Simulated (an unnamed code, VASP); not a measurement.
## One calculation of Cr, two programs

```
CELL_PARAMETERS angstrom
2.41582 0.00000 0.00000
-1.20791 2.09216 0.00000
0.00000 0.00000 8.47285
ATOMIC_POSITIONS crystal
Cr 0.00000 0.00000 0.00000
Cr 0.00000 0.00000 0.50000
Cr 0.33333 0.66667 0.25000
Cr 0.66667 0.33333 0.75000
```

Alike in both runs: task single point; functional LDA; k mesh 17 × 17 × 4; occupations fermi-dirac, width 0.1 eV; no spin polarisation.

|  | VASP | unnamed code |
| --- | --- | --- |
| version | VASP 6.6.1 | unnamed code |
| potentials or method | VASP PAW LDA potentials, release 64 (Cr_pv), cutoff 520 eV | plane waves (420 eV) with PAW, scalar-relativistic |
| valence electrons in the cell | 48 | 56 |

```csv
,VASP,unnamed code,unnamed code less VASP
pressure (GPa),12.3,12.1,-0.15
"traceless stress, the component that is largest in VASP (GPa)",-0.85,-0.76,+0.090
```

LDA's correlation is that of Perdew and Zunger in VASP and of Perdew and Wang (1992) in the unnamed code. VASP's potentials hold 48 valence electrons a cell and the unnamed code's 56, so a difference there can come from the potentials and not from the codes.

Time and hardware:

|  | VASP | unnamed code |
| --- | --- | --- |
| wall time | not given | 4.4 s |
| run on | 1 core | 2 threads |
| processor | Intel Xeon 6975P-C (Granite Rapids) | Intel Xeon Platinum 8375C (Ice Lake) |
| launch command | `mpirun -np 1 vasp_std > vasp.out` | not recorded |

Each time is that of a single run on a shared host, so it is rough. A time includes anything else that the run computed. The unnamed code was a development build. These times show the scale of the cost.
